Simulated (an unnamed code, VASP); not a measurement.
One calculation of V2O5, two programs

```
V O
1.0
    -3.13101    3.30904    2.38558
     3.13101   -3.30904    2.38558
     3.13101    3.30904   -2.38558
V O
2 5
Direct
  0.56663 0.56663 0.00000
  0.91162 0.41162 0.50000
  0.78143 0.55666 0.77523
  0.56718 0.35862 0.20856
  0.15005 0.35862 0.79144
  0.24455 0.74455 0.50000
  0.78143 0.00620 0.22477
```

Change from the starting cell: the structure that the rattled cell fell into.

Alike in both runs: functional PBE; k mesh 8 × 8 × 8; occupations gaussian, width 0.02 eV; no spin polarisation.

The unnamed code relaxed the structure, and its values are those at the end. VASP's run is a single point on that final structure, the one shown.

```csv
,VASP,unnamed code
version,VASP 6.6.1,unnamed code
potentials or method,"VASP PAW PBE potentials, release 64 (V_sv, O), cutoff 520 eV","scalar-relativistic, plane waves, PAW"
valence electrons in the cell,56,56
```

The unnamed code gave:

* gap on the k mesh at the Fermi level (eV): 1.26
* least direct gap on the mesh (eV): 1.26
* pressure (GPa): 0.0
* rms of the force components (eV/Å): 0.003

Task: What did VASP give for the same quantities?

Result: gap on the k mesh at the Fermi level (eV): 1.24; least direct gap on the mesh (eV): 1.24; pressure (GPa): 1.0; rms of the force components (eV/Å): 0.152.

One of these differences is far larger than is usual between the two programs; its cause wasn't traced.

Time and hardware:

|  | unnamed code | VASP |
| --- | --- | --- |
| wall time | 44 s | not given |
| run on | 1 thread | 1 core |
| processor | AMD EPYC 9R45 (Zen 5) | Intel Xeon Platinum 8488C (Sapphire Rapids) |
| launch command | `dft run input.yaml --threads 1 --pin off --max-ram 2560MiB --backend cpu --events-out ev --progress --plain --runs-dir out` | `mpirun -np 1 vasp_std > vasp.out` |

Each run was timed once on a shared host, so it is rough. The unnamed code's time covers its whole relaxation, of 5 steps. The unnamed code was a development build.
